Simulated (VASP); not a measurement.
Set up this calculation in VASP 6.6.1, as the native input.

| Property | Result |
| --- | --- |
| Task | single point |
| Functional | PBEsol |
| Potentials or basis | VASP PAW PBE potentials, release 64 (Mg) |
| Cutoff | 520 eV |
| k mesh | 18 × 18 × 18 |
| Occupations | gaussian, width 0.15 eV |
| Spin | no spin polarisation |
| Dipole correction | no |
| Further INCAR settings | ALGO = Fast; EDIFF = 1e-06; NBANDS = 7 |

The structure of Mg lies in POSCAR:

```
Mg
1.0
   -1.9495000000      1.9495000000      1.7659500000
    1.9495000000     -1.9495000000      1.7659500000
    1.9495000000      1.9495000000     -1.7659500000
Mg
1
Direct
    0.0000000000      0.0000000000      0.0000000000
```

These files were run (other wordings do the same):

INCAR

```
  PREC = Accurate
  ENCUT = 520
  EDIFF = 1E-6
  ISMEAR = 0
  SIGMA = 0.15
  LREAL = F
  LASPH = T
  NELM = 60
  ALGO = Fast
  ISIF = 2
  LWAVE = F
  LCHARG = T
  GGA = PS
  LELF = T
  LVHAR = T
  NBANDS = 7
```

KPOINTS

```
Automatic mesh
0
Gamma
  18 18 18
```

Potentials or basis: VASP PAW PBE potentials, release 64 (Mg).

Launch:

```bash
$ cat potpaw_PBE.64/Mg/POTCAR > POTCAR
$ mpirun -np 1 vasp_std > vasp.out
```

It gave:

- Pressure: -4.5 GPa
- Band gap on the k mesh: zero (bands 1 and 2 overlap by 4.15 eV)

Caveat: the cell stands under tension; the PAW data sets were made with another functional, which shifts forces and pressure a little.

It took 20 s on 1 thread of Intel Xeon 8481C, with other jobs on the host, peak memory 0.21 GiB.
